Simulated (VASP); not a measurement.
# TiGe (F-43m) in VASP: a series of runs

TiGe is run at these levels: PBE; tasks: single point.

All numbers are computed with VASP 6.6.1; they aren't measurements. Logs are shortened: lines on timing, memory, paths and dates and some standing lists are left out, and cuts for length are marked.

**1. The cell of the first run**

The structure is cubic, space group F-43m (No. 216). The conventional cell has a = 5.846 Å, b = 5.846 Å, c = 5.846 Å, α = 90.00°, β = 90.00°, γ = 90.00°. Within 3.3 Å of Ti (site symmetry -43m) lie 4 Ge at 2.53 Å. Ge (site symmetry -43m) has 4 Ti at 2.53 Å within 3.3 Å.

**2. Single point, PBE**

INCAR

```
PREC     = Accurate       # precision mode
ENCUT    = 500            # plane-wave cutoff, eV
EDIFF    = 1E-6           # SCF threshold, eV
ISMEAR   = 0              # smearing method
SIGMA    = 0.01           # smearing width, eV
LREAL    = F              # projectors in reciprocal space
LASPH    = T              # aspherical terms in the spheres
NELM     = 120            # most SCF steps
ALGO     = Normal         # electronic algorithm
ISIF     = 2              # what is computed and relaxed
LWAVE    = F              # write WAVECAR
LCHARG   = T              # write CHGCAR
GGA      = PE             # functional
LELF     = T              # ELF
LVHAR    = T            
NBANDS   = 20             # bands
GGA_COMPAT= F
```

KPOINTS

```
Automatic mesh
0
Gamma
  10 10 10
```

POSCAR

```
TiGe
1.0
    0.0000000000      2.9230412588      2.9230412588
    2.9230412588      0.0000000000      2.9230412588
    2.9230412588      2.9230412588      0.0000000000
Ti Ge
1 1
Direct
    0.0000000000      0.0000000000      0.0000000000
    0.2500000000      0.2500000000      0.2500000000
```

Potentials or basis: VASP PAW PBE potentials, release 64 (Ti_sv, Ge_d).

The run is started by

```bash
$ cat potpaw_PBE.64/Ti_sv/POTCAR potpaw_PBE.64/Ge_d/POTCAR > POTCAR
$ mpirun -np 1 vasp_std > vasp.out
```

OUTCAR:

```text
PREC = Accurate
   ENCUT = 500
   EDIFF = 1E-6
   ISMEAR = 0
   LREAL = F
   LASPH = T
   NELM = 120
   ISIF = 2
   GGA = PE

 ion  position               nearest neighbor table
   1  0.000  0.000  0.000-   2 2.53   2 2.53   2 2.53   2 2.53
   2  0.250  0.250  0.250-   1 2.53   1 2.53   1 2.53   1 2.53

  LATTYP: Found a face centered cubic cell.
 ALAT       =     5.8460825176

  Lattice vectors:

 A1 = (   0.0000000000,   2.9230412588,   2.9230412588)
 A2 = (   2.9230412588,   0.0000000000,   2.9230412588)
 A3 = (   2.9230412588,   2.9230412588,   0.0000000000)

Analysis of symmetry for initial positions (statically):
=====================================================================
 Subroutine PRICEL returns:
 Original cell was already a primitive cell.

 Routine SETGRP: Setting up the symmetry group for a
 face centered cubic supercell.

 Subroutine GETGRP returns: Found 24 space group operations
 (whereof 24 operations were pure point group operations)
 out of a pool of 48 trial point group operations.

The static configuration has the point symmetry T_d .

Analysis of symmetry for dynamics (positions and initial velocities):
=====================================================================
 Subroutine PRICEL returns:
 Original cell was already a primitive cell.

 Routine SETGRP: Setting up the symmetry group for a
 face centered cubic supercell.

 Subroutine GETGRP returns: Found 24 space group operations
 (whereof 24 operations were pure point group operations)
 out of a pool of 48 trial point group operations.

The dynamic configuration has the point symmetry T_d .

 Subroutine INISYM returns: Found 24 space group operations
 (whereof 24 operations are pure point group operations),
 and found     1 'primitive' translations

----------------------------------------------------------------------------------------

                                     Primitive cell

  volume of cell :      49.9499

  direct lattice vectors                    reciprocal lattice vectors
     0.000000000  2.923041259  2.923041259    -0.171054719  0.171054719  0.171054719
     2.923041259  0.000000000  2.923041259     0.171054719 -0.171054719  0.171054719
     2.923041259  2.923041259  0.000000000     0.171054719  0.171054719 -0.171054719

  length of vectors
     4.133804592  4.133804592  4.133804592     0.296275464  0.296275464  0.296275464

  position of ions in fractional coordinates (direct lattice)
     0.000000000  0.000000000  0.000000000
     0.250000000  0.250000000  0.250000000

  ion indices of the primitive-cell ions
   primitive index   ion index
                 1           1
                 2           2

----------------------------------------------------------------------------------------

 KPOINTS: Automatic mesh

Automatic generation of k-mesh.
 Grid dimensions read from file:
 generate k-points for:   10   10   10

 Generating k-lattice:

  Cartesian coordinates                     Fractional coordinates (reciprocal lattice)
    -0.017105472  0.017105472  0.017105472     0.100000000  0.000000000  0.000000000
     0.017105472 -0.017105472  0.017105472     0.000000000  0.100000000  0.000000000
     0.017105472  0.017105472 -0.017105472     0.000000000  0.000000000  0.100000000

  Length of vectors
     0.029627546  0.029627546  0.029627546

  Shift w.r.t. Gamma in fractional coordinates (k-lattice)
     0.000000000  0.000000000  0.000000000

 Subroutine IBZKPT returns following result:
 ===========================================

 Found     47 irreducible k-points:

 Following reciprocal coordinates:
            Coordinates               Weight
  0.000000  0.000000  0.000000      1.000000
  0.100000  0.000000  0.000000      8.000000
  0.200000  0.000000  0.000000      8.000000
  0.300000  0.000000  0.000000      8.000000
  0.400000  0.000000  0.000000      8.000000
  0.500000  0.000000  0.000000      4.000000
[... 16 lines left out ...]
  0.300000  0.300000  0.000000      6.000000
  0.400000  0.300000  0.000000     24.000000
 [... further k-points ...]
   k-points           NKPTS =     47   k-points in BZ     NKDIM =     47   number of bands    NBANDS=     20
   number of dos      NEDOS =    301   number of ions     NIONS =      2
   total plane-waves  NPLWV =  27000
   dimension x,y,z NGX =    30 NGY =   30 NGZ =   30
   dimension x,y,z NGXF=    60 NGYF=   60 NGZF=   60
   ions per type =               1   1
   NGX,Y,Z   is equivalent  to a cutoff of  12.06, 12.06, 12.06 a.u.
   NGXF,Y,Z  is equivalent  to a cutoff of  24.13, 24.13, 24.13 a.u.
 SYSTEM =  unknown system
   PREC   = accura    normal or accurate (medium, high low for compatibility)
   ISTART =      0    job   : 0-new  1-cont  2-samecut
   ICHARG =      2    charge: 1-file 2-atom 10-const
   ISPIN  =      1    spin polarized calculation?
   LNONCOLLINEAR =      F non collinear calculations
   LSORBIT =      F    spin-orbit coupling
   LASPH  =      T    aspherical Exc in radial PAW
   ENCUT  =  500.0 eV  36.75 Ry    6.06 a.u.   7.54  7.54  7.54*2*pi/ulx,y,z
   NELM   =    120;   NELMIN=  2; NELMDL= -5     # of ELM steps
   EDIFF  = 0.1E-05   stopping-criterion for ELM
   LREAL  =      F    real-space projection
   EDIFFG = 0.1E-04   stopping-criterion for IOM
   NSW    =      0    number of steps for IOM
   IBRION =     -1    ionic relax: 0-MD 1-quasi-New 2-CG
   NFREE  =      0    steps in history (QN), initial steepest desc. (CG)
   ISIF   =      2    stress and relaxation
   ISYM   =      2    0-nonsym 1-usesym 2-fastsym
   POTIM  = 0.5000    time-step for ionic-motion
   TEBEG  =    0.0;   TEEND  =   0.0 temperature during run
   PSTRESS=    0.0 pullay stress
   NELECT =      26.0000    total number of electrons
   NUPDOWN=      -1.0000    fix difference up-down
   EMIN   =  10.00;   EMAX   =-10.00  energy-range for DOS
   EFERMI =   0.00;   METHOD = LEGACY
   ISMEAR =     0;   SIGMA  =   0.01  broadening in eV -4-tet -1-fermi 0-gaus
   EFERMI_NEDOS =   21; number of points for ismear=-14 and -15
   IALGO  =     38    algorithm
   IMIX   =      4    mixing-type and parameters
     AMIX     =   0.40;   BMIX     =  1.00
     AMIX_MAG =   1.60;   BMIX_MAG =  1.00
  volume/ion in A,a.u.               =      24.97       168.54
  Fermi-wavevector in a.u.,A,eV,Ry     =   1.316905  2.488589 23.595739  1.734238
  Thomas-Fermi vector in A             =   2.446984
   LORBIT       =      0    0 simple, 1 ext, 2 COOP (PROOUT), +10 PAW based schemes
   GGA     = PE    functional components
   LHFCALC =     F    Hartree Fock is set to
   AEXX    =    0.0000 exact exchange contribution
   IVDW    =     0    specifies the selected vdW correction
   LEPSILON=     F    determine dielectric tensor
   LRPA    =     F    only Hartree local field effects (RPA)
 non-spin polarized calculation
 Gauss-broadening in eV      SIGMA  =   0.01
  energy-cutoff  :      500.00
  volume of cell :       49.95
 maximum number of plane-waves:      1295
   NGX = 15   NGY = 15   NGZ = 15

 number of electron      25.9999994 magnetization

 Free energy of the ion-electron system (eV)
  ---------------------------------------------------
  ext. energy  EPLUGINS =         0.00000000
  ---------------------------------------------------
  free energy    TOTEN  =       -11.51152379 eV

  energy without entropy =      -11.51152379  energy(sigma->0) =      -11.51152379

 E-fermi :   3.7140     XC(G=0):  -9.5301

 val. band max:        3.6638287637   @ k =   0.5000   0.5000   0.0000
 cond. band min:       3.9102313558   @ k =   0.5000   0.5000   0.0000
 fundamental gap:      0.2464025920
 Fermi energy:         3.7139654225

 k-point     1 :       0.0000    0.0000    0.0000
  band No.  band energies     occupation
      1     -53.3613      2.00000
      2     -29.6124      2.00000
      3     -29.6124      2.00000
      4     -29.6124      2.00000
      5     -19.2849      2.00000
      6     -19.2849      2.00000
[... 12 lines left out ...]
     19       9.8045      0.00000
     20      11.8963      0.00000

 k-point     2 :       0.1000    0.0000    0.0000
  band No.  band energies     occupation
      1     -53.3612      2.00000
      2     -29.6139      2.00000
      3     -29.6126      2.00000
      4     -29.6126      2.00000
      5     -19.2857      2.00000
      6     -19.2851      2.00000
[... 12 lines left out ...]
     19       9.5705      0.00000
     20      12.1050      0.00000

 k-point     3 :       0.2000    0.0000    0.0000
  band No.  band energies     occupation
      1     -53.3609      2.00000
      2     -29.6179      2.00000
      3     -29.6131      2.00000
      4     -29.6131      2.00000
      5     -19.2875      2.00000
      6     -19.2855      2.00000
[... 12 lines left out ...]
     19       9.7079      0.00000
     20      12.3166      0.00000

 k-point     4 :       0.3000    0.0000    0.0000
  band No.  band energies     occupation
      1     -53.3606      2.00000
      2     -29.6228      2.00000
      3     -29.6138      2.00000
      4     -29.6138      2.00000
      5     -19.2898      2.00000
      6     -19.2858      2.00000
[... 12 lines left out ...]
     19       9.8860      0.00000
     20      12.7002      0.00000

 k-point     5 :       0.4000    0.0000    0.0000
  band No.  band energies     occupation
      1     -53.3603      2.00000
      2     -29.6267      2.00000
      3     -29.6143      2.00000
      4     -29.6143      2.00000
      5     -19.2916      2.00000
      6     -19.2859      2.00000
[... 12 lines left out ...]
     19       9.8534      0.00000
     20      12.6330      0.00000
[... 353 lines left out ...]
      6     -19.2877      2.00000
[... 12 lines left out ...]
     19      10.7301      0.00000
     20      12.3068      0.00000

 k-point    22 :      -0.2000    0.2000    0.0000
  band No.  band energies     occupation
      1     -53.3605      2.00000
      2     -29.6221      2.00000
      3     -29.6166      2.00000
      4     -29.6137      2.00000
      5     -19.2896      2.00000
      6     -19.2868      2.00000
[... 12 lines left out ...]
     19      11.0390      0.00000
     20      11.7385      0.00000

 k-point    23 :       0.3000    0.3000    0.0000
  band No.  band energies     occupation
      1     -53.3604      2.00000
      2     -29.6229      2.00000
      3     -29.6159      2.00000
      4     -29.6159      2.00000
      5     -19.2917      2.00000
      6     -19.2859      2.00000
[... 12 lines left out ...]
     19       9.6497      0.00000
     20      11.1334      0.00000

 k-point    24 :       0.4000    0.3000    0.0000
  band No.  band energies     occupation
      1     -53.3602      2.00000
      2     -29.6252      2.00000
      3     -29.6170      2.00000
      4     -29.6165      2.00000
      5     -19.2927      2.00000
      6     -19.2865      2.00000
[... 12 lines left out ...]
     19       9.9255      0.00000
     20      11.2398      0.00000

 [... further k-points ...]
[... 5 lines left out ...]
  --------------------------------------------------------------------------------------
  -------------------------------------------------------------------------------------
  Total        0.0366700      0.0366700      0.0366700      0.0000000     -0.0000000     -0.0000000
  in kB        1.1762136      1.1762136      1.1762136      0.0000000     -0.0000000     -0.0000000
  external PRESSURE =       1.1762136 kB  Pullay stress =       0.0000000 kB

 VOLUME and BASIS-vectors are now :
 -----------------------------------------------------------------------------
  energy-cutoff  :      500.00
  volume of cell :       49.95
      direct lattice vectors                 reciprocal lattice vectors
     0.000000000  2.923041259  2.923041259    -0.171054719  0.171054719  0.171054719
     2.923041259  0.000000000  2.923041259     0.171054719 -0.171054719  0.171054719
     2.923041259  2.923041259  0.000000000     0.171054719  0.171054719 -0.171054719

 POSITION                                       TOTAL-FORCE (eV/Angst)
 -----------------------------------------------------------------------------------
      0.00000      0.00000      0.00000         0.000000      0.000000      0.000000
      1.46152      1.46152      1.46152        -0.000000     -0.000000     -0.000000
 -----------------------------------------------------------------------------------
    total drift:                               -0.000000     -0.000000     -0.000000

  FREE ENERGIE OF THE ION-ELECTRON SYSTEM (eV)
  ---------------------------------------------------
  free  energy   TOTEN  =       -11.5115237894 eV

  energy  without entropy=      -11.5115237894  energy(sigma->0) =      -11.51152379
```

Run time: 57 s. Hardware: 1 thread of Intel Xeon 8481C, shared host; peak memory 0.19 GiB.

What came out:

* Free energy: -11.5115 eV
* Pressure: 0.1 GPa
* Band gap on the k mesh: 0.25 eV

Levels at points of the mesh, in eV from the valence-band top:
```tsv
k point	band 11	band 12	band 13	band 14	band 15	band 16
(0.00, 0.00, 0.00)	-0.94	-0.94	-0.94	1.10	1.10	4.85
(0.50, 0.00, 0.00)	-2.55	-0.67	-0.67	1.28	1.28	1.46
(0.50, 0.50, 0.00)	-2.59	0.00	0.00	0.25	1.46	1.72
```

A k mesh can miss the band edges.

[end of part 1 of 2]

The gap in the log of VASP goes by the Fermi energy; the results here count the filled bands.